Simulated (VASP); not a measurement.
# SnTeS4 (Cm) in VASP: single point with PBE

Aim: the single point of SnTeS4 with PBE.

Program: VASP 6.6.1. These are calculated values, not measurements. Logs are shortened: lines on timing, memory, paths and dates and some standing lists are left out, and cuts for length are marked.

**1. The cell of the first run**

The structure is monoclinic, space group Cm (No. 8). The conventional cell has a = 9.486 Å, b = 8.688 Å, c = 3.779 Å, α = 90.00°, β = 90.24°, γ = 90.00°. Within 3.4 Å of Sn (site symmetry m) lie 6 S at 2.47 to 3.35 Å. Te (site symmetry m) has 6 S at 2.52 to 2.77 Å within 3.3 Å. S (site symmetry 1) has 2 Sn at 2.59 to 2.60 Å and 1 Te at 2.77 Å and 1 S at 3.22 Å within 3.4 Å. S (site symmetry m) has 1 Sn at 2.47 Å and 2 Te at 2.72 to 2.75 Å within 3.3 Å. S (site symmetry m) has 2 Te at 2.52 to 2.56 Å and 1 Sn at 3.35 Å within 3.4 Å.

The cell was generated, and may not be a known phase.

**2. Single point, PBE**

INCAR

```
  PREC = Accurate
  ENCUT = 500
  EDIFF = 1E-6
  ISMEAR = 0
  SIGMA = 0.15
  LREAL = False
  LASPH = True
  NELM = 120
  ALGO = Normal
  ISIF = 2
  LWAVE = False
  LCHARG = False
  GGA = PE
  NBANDS = 31
  GGA_COMPAT = False
```

KPOINTS

```
regular mesh
0
Gamma
  2 2 3
```

POSCAR

```
SnTeS4
1.0
    4.7427661191     -4.3439670914      0.0655258733
    4.7427661191      4.3439670914      0.0655258733
   -0.0366622408      0.0000000000      3.7791609828
Sn Te S
1 1 4
Direct
    0.0444166790      0.0444166790      0.4781439808
    0.5121889895      0.5121889895      0.9926584320
    0.1503580968      0.7797551054      0.9806079979
    0.7797551054      0.1503580968      0.9806079979
    0.3042554588      0.3042554588      0.4890563537
    0.6916557406      0.6916557406      0.4835081976
```

Potentials or basis: VASP PAW PBE potentials, release 64 (Sn_d, Te, S).

The run is started by

```
$ cat potpaw_PBE.64/Sn_d/POTCAR potpaw_PBE.64/Te/POTCAR potpaw_PBE.64/S/POTCAR > POTCAR
$ mpirun -np 1 vasp_std > vasp.out
```

OUTCAR:

```text
PREC = Accurate
   ENCUT = 500
   EDIFF = 1E-6
   ISMEAR = 0
   LREAL = False
   LASPH = True
   NELM = 120
   ISIF = 2
   GGA = PE

 ion  position               nearest neighbor table
   1  0.044  0.044  0.478-   5 2.47   4 2.59   3 2.59   4 2.60   3 2.60
   2  0.512  0.512  0.993-   6 2.52   6 2.56   5 2.72   5 2.75   3 2.77   4 2.77
   3  0.150  0.780  0.981-   1 2.59   1 2.60   2 2.77
   4  0.780  0.150  0.981-   1 2.59   1 2.60   2 2.77
   5  0.304  0.304  0.489-   1 2.47   2 2.72   2 2.75
   6  0.692  0.692  0.484-   2 2.52   2 2.56

  LATTYP: Found a base centered monoclinic cell.
 ALAT       =     9.4864374979
 B/A-ratio  =     0.9158268512
 C/A-ratio  =     0.3983938979
 COS(beta)  =    -0.0041142163

  Lattice vectors:

 A1 = (  -4.7427661191,   4.3439670914,  -0.0655258733)
 A2 = (  -4.7427661191,  -4.3439670914,  -0.0655258733)
 A3 = (  -0.0366622408,   0.0000000000,   3.7791609828)

Analysis of symmetry for initial positions (statically):
=====================================================================
 Subroutine PRICEL returns:
 Original cell was already a primitive cell.

 Routine SETGRP: Setting up the symmetry group for a
 base centered monoclinic supercell.

 Subroutine GETGRP returns: Found  2 space group operations
 (whereof  2 operations were pure point group operations)
 out of a pool of  4 trial point group operations.

The static configuration has the point symmetry C_1h.

Analysis of symmetry for dynamics (positions and initial velocities):
=====================================================================
 Subroutine PRICEL returns:
 Original cell was already a primitive cell.

 Routine SETGRP: Setting up the symmetry group for a
 base centered monoclinic supercell.

 Subroutine GETGRP returns: Found  2 space group operations
 (whereof  2 operations were pure point group operations)
 out of a pool of  4 trial point group operations.

The dynamic configuration has the point symmetry C_1h.

 Subroutine INISYM returns: Found  2 space group operations
 (whereof  2 operations are pure point group operations),
 and found     1 'primitive' translations

----------------------------------------------------------------------------------------

                                     Primitive cell

  volume of cell :     155.7406

  direct lattice vectors                    reciprocal lattice vectors
     4.742766119 -4.343967091  0.065525873     0.105409582 -0.115102161  0.001022595
     4.742766119  4.343967091  0.065525873     0.105409582  0.115102161  0.001022595
    -0.036662241  0.000000000  3.779160983    -0.003655338  0.000000000  0.264573537

  length of vectors
     6.431809558  6.431809558  3.779338812     0.156079253  0.156079253  0.264598787

  position of ions in fractional coordinates (direct lattice)
     0.044416679  0.044416679  0.478143981
     0.512188989  0.512188989  0.992658432
     0.150358097  0.779755105  0.980607998
     0.779755105  0.150358097  0.980607998
     0.304255459  0.304255459  0.489056354
     0.691655741  0.691655741  0.483508198

  ion indices of the primitive-cell ions
   primitive index   ion index
                 1           1
                 2           2
                 3           3
                 4           4
                 5           5
                 6           6

----------------------------------------------------------------------------------------

 KPOINTS: regular mesh

Automatic generation of k-mesh.
 Grid dimensions read from file:
 generate k-points for:    2    2    3

 Generating k-lattice:

  Cartesian coordinates                     Fractional coordinates (reciprocal lattice)
     0.052704791 -0.057551081  0.000511298     0.500000000  0.000000000 -0.000000000
     0.052704791  0.057551081  0.000511298     0.000000000  0.500000000 -0.000000000
    -0.001218446  0.000000000  0.088191179    -0.000000000 -0.000000000  0.333333333

  Length of vectors
     0.078039626  0.078039626  0.088199596

  Shift w.r.t. Gamma in fractional coordinates (k-lattice)
     0.000000000  0.000000000  0.000000000

 Subroutine IBZKPT returns following result:
 ===========================================

 Found      6 irreducible k-points:

 Following reciprocal coordinates:
            Coordinates               Weight
  0.000000  0.000000  0.000000      1.000000
  0.500000  0.000000 -0.000000      2.000000
  0.500000  0.500000  0.000000      1.000000
  0.000000  0.000000  0.333333      2.000000
  0.500000  0.000000  0.333333      4.000000
  0.500000  0.500000  0.333333      2.000000
   k-points           NKPTS =      6   k-points in BZ     NKDIM =      6   number of bands    NBANDS=     31
   number of dos      NEDOS =    301   number of ions     NIONS =      6
   total plane-waves  NPLWV =  64512
   dimension x,y,z NGX =    48 NGY =   48 NGZ =   28
   dimension x,y,z NGXF=    96 NGYF=   96 NGZF=   56
   ions per type =               1   1   4
   NGX,Y,Z   is equivalent  to a cutoff of  12.41, 12.41, 12.32 a.u.
   NGXF,Y,Z  is equivalent  to a cutoff of  24.81, 24.81, 24.63 a.u.
 SYSTEM =  unknown system
   PREC   = accura    normal or accurate (medium, high low for compatibility)
   ISTART =      0    job   : 0-new  1-cont  2-samecut
   ICHARG =      2    charge: 1-file 2-atom 10-const
   ISPIN  =      1    spin polarized calculation?
   LNONCOLLINEAR =      F non collinear calculations
   LSORBIT =      F    spin-orbit coupling
   LASPH  =      T    aspherical Exc in radial PAW
   ENCUT  =  500.0 eV  36.75 Ry    6.06 a.u.  11.73 11.73  6.89*2*pi/ulx,y,z
   NELM   =    120;   NELMIN=  2; NELMDL= -5     # of ELM steps
   EDIFF  = 0.1E-05   stopping-criterion for ELM
   LREAL  =      F    real-space projection
   EDIFFG = 0.1E-04   stopping-criterion for IOM
   NSW    =      0    number of steps for IOM
   IBRION =     -1    ionic relax: 0-MD 1-quasi-New 2-CG
   NFREE  =      0    steps in history (QN), initial steepest desc. (CG)
   ISIF   =      2    stress and relaxation
   ISYM   =      2    0-nonsym 1-usesym 2-fastsym
   POTIM  = 0.5000    time-step for ionic-motion
   TEBEG  =    0.0;   TEEND  =   0.0 temperature during run
   PSTRESS=    0.0 pullay stress
   NELECT =      44.0000    total number of electrons
   NUPDOWN=      -1.0000    fix difference up-down
   EMIN   =  10.00;   EMAX   =-10.00  energy-range for DOS
   EFERMI =   0.00;   METHOD = LEGACY
   ISMEAR =     0;   SIGMA  =   0.15  broadening in eV -4-tet -1-fermi 0-gaus
   EFERMI_NEDOS =   21; number of points for ismear=-14 and -15
   IALGO  =     38    algorithm
   IMIX   =      4    mixing-type and parameters
     AMIX     =   0.40;   BMIX     =  1.00
     AMIX_MAG =   1.60;   BMIX_MAG =  1.00
  volume/ion in A,a.u.               =      25.96       175.16
  Fermi-wavevector in a.u.,A,eV,Ry     =   1.074216  2.029975 15.700319  1.153941
  Thomas-Fermi vector in A             =   2.210038
   LORBIT       =      0    0 simple, 1 ext, 2 COOP (PROOUT), +10 PAW based schemes
   GGA     = PE    functional components
   LHFCALC =     F    Hartree Fock is set to
   AEXX    =    0.0000 exact exchange contribution
   IVDW    =     0    specifies the selected vdW correction
   LEPSILON=     F    determine dielectric tensor
   LRPA    =     F    only Hartree local field effects (RPA)
 non-spin polarized calculation
 Gauss-broadening in eV      SIGMA  =   0.15
  energy-cutoff  :      500.00
  volume of cell :      155.74
 maximum number of plane-waves:      3966
 NGX is ok and might be reduce to    48

 number of electron      43.9999998 magnetization

 Free energy of the ion-electron system (eV)
  ---------------------------------------------------
  ext. energy  EPLUGINS =         0.00000000
  ---------------------------------------------------
  free energy    TOTEN  =       -23.12702253 eV

  energy without entropy =      -23.12544516  energy(sigma->0) =      -23.12623384

 E-fermi :   4.1662     XC(G=0):  -8.9916

 val. band max:        3.8794000083   @ k =   0.0000   0.0000   0.0000
 cond. band min:       4.4232143710   @ k =   0.5000   0.0000  -0.0000
 fundamental gap:      0.5438143628
 Fermi energy:         4.1662152565

 k-point     1 :       0.0000    0.0000    0.0000
  band No.  band energies     occupation
      1     -17.6477      2.00000
      2     -17.5655      2.00000
      3     -17.5470      2.00000
      4     -17.5397      2.00000
      5     -17.5381      2.00000
      6     -10.5156      2.00000
[... 23 lines left out ...]
     30       9.8325      0.00000
     31      10.3888      0.00000

 k-point     2 :       0.5000    0.0000   -0.0000
  band No.  band energies     occupation
      1     -17.6478      2.00000
      2     -17.5654      2.00000
      3     -17.5470      2.00000
      4     -17.5397      2.00000
      5     -17.5381      2.00000
      6     -10.3523      2.00000
[... 23 lines left out ...]
     30      10.2192      0.00000
     31      11.1544      0.00000

 k-point     3 :       0.5000    0.5000    0.0000
  band No.  band energies     occupation
      1     -17.6479      2.00000
      2     -17.5653      2.00000
      3     -17.5470      2.00000
      4     -17.5397      2.00000
      5     -17.5381      2.00000
      6     -10.2988      2.00000
[... 23 lines left out ...]
     30      10.2348      0.00000
     31      10.9051      0.00000

 k-point     4 :       0.0000    0.0000    0.3333
  band No.  band energies     occupation
      1     -17.6283      2.00000
      2     -17.5755      2.00000
      3     -17.5644      2.00000
      4     -17.5605      2.00000
      5     -17.5058      2.00000
      6      -9.6060      2.00000
[... 23 lines left out ...]
     30      10.5982      0.00000
     31      11.2546      0.00000

 k-point     5 :       0.5000    0.0000    0.3333
  band No.  band energies     occupation
      1     -17.6284      2.00000
      2     -17.5755      2.00000
      3     -17.5644      2.00000
      4     -17.5605      2.00000
      5     -17.5058      2.00000
      6      -9.4155      2.00000
[... 23 lines left out ...]
     30      10.8423      0.00000
     31      11.1363      0.00000

 k-point     6 :       0.5000    0.5000    0.3333
  band No.  band energies     occupation
      1     -17.6285      2.00000
      2     -17.5755      2.00000
      3     -17.5644      2.00000
      4     -17.5605      2.00000
      5     -17.5058      2.00000
      6      -9.3958      2.00000
[... 23 lines left out ...]
     30      10.4224      0.00000
     31      11.1013      0.00000

------------------------ aborting loop because EDIFF is reached ----------------------------------------

  FORCE on cell =-STRESS in cart. coord.  units (eV):
  Direction    XX          YY          ZZ          XY          YZ          ZX
  --------------------------------------------------------------------------------------
  -------------------------------------------------------------------------------------
  Total       -0.1159718     -0.1043924     -0.1687308      0.0000000      0.0000000     -0.0159033
  in kB       -1.1930568     -1.0739344     -1.7358140      0.0000000      0.0000000     -0.1636044
  external PRESSURE =      -1.3342684 kB  Pullay stress =       0.0000000 kB

 VOLUME and BASIS-vectors are now :
 -----------------------------------------------------------------------------
  energy-cutoff  :      500.00
  volume of cell :      155.74
      direct lattice vectors                 reciprocal lattice vectors
     4.742766119 -4.343967091  0.065525873     0.105409582 -0.115102161  0.001022595
     4.742766119  4.343967091  0.065525873     0.105409582  0.115102161  0.001022595
    -0.036662241  0.000000000  3.779160983    -0.003655338  0.000000000  0.264573537

 POSITION                                       TOTAL-FORCE (eV/Angst)
 -----------------------------------------------------------------------------------
      0.40379      0.00000      1.81280         0.020520     -0.000000     -0.003843
      4.82199      0.00000      3.81854         0.004894     -0.000000      0.010407
      4.37536      2.73408      3.76682        -0.000756     -0.012626      0.002928
      4.37536     -2.73408      3.76682        -0.000756      0.012626      0.002928
      2.86810      0.00000      1.88810        -0.002319     -0.000000     -0.001001
      6.54300      0.00000      1.91790        -0.021585     -0.000000     -0.011420
 -----------------------------------------------------------------------------------
    total drift:                               -0.001685      0.000000      0.000288

  FREE ENERGIE OF THE ION-ELECTRON SYSTEM (eV)
  ---------------------------------------------------
  free  energy   TOTEN  =       -23.1270225257 eV

  energy  without entropy=      -23.1254451586  energy(sigma->0) =      -23.12623384
```

Run time: 39 s. Hardware: 1 thread of Intel Xeon 8481C, shared host; peak memory 0.25 GiB.

What came out:

| Quantity | Value |
| --- | --- |
| Free energy | -23.1270 eV |
| Pressure | -0.1 GPa |
| Largest force | 0.024 eV/Å |
| Band gap on the k mesh | 0.54 eV (least direct gap 0.75 eV) |

Forces on the atoms (eV/Å):
```
Sn   0.021  0.000 -0.004
Te   0.005  0.000  0.010
S   -0.001 -0.013  0.003
S   -0.001  0.013  0.003
S   -0.002  0.000 -0.001
S   -0.022  0.000 -0.011
```

Caveat: the k points lie up to 0.55 Å⁻¹ apart; spin-orbit coupling is left out, which moves the levels of the heavy elements. A k mesh can miss the band edges.
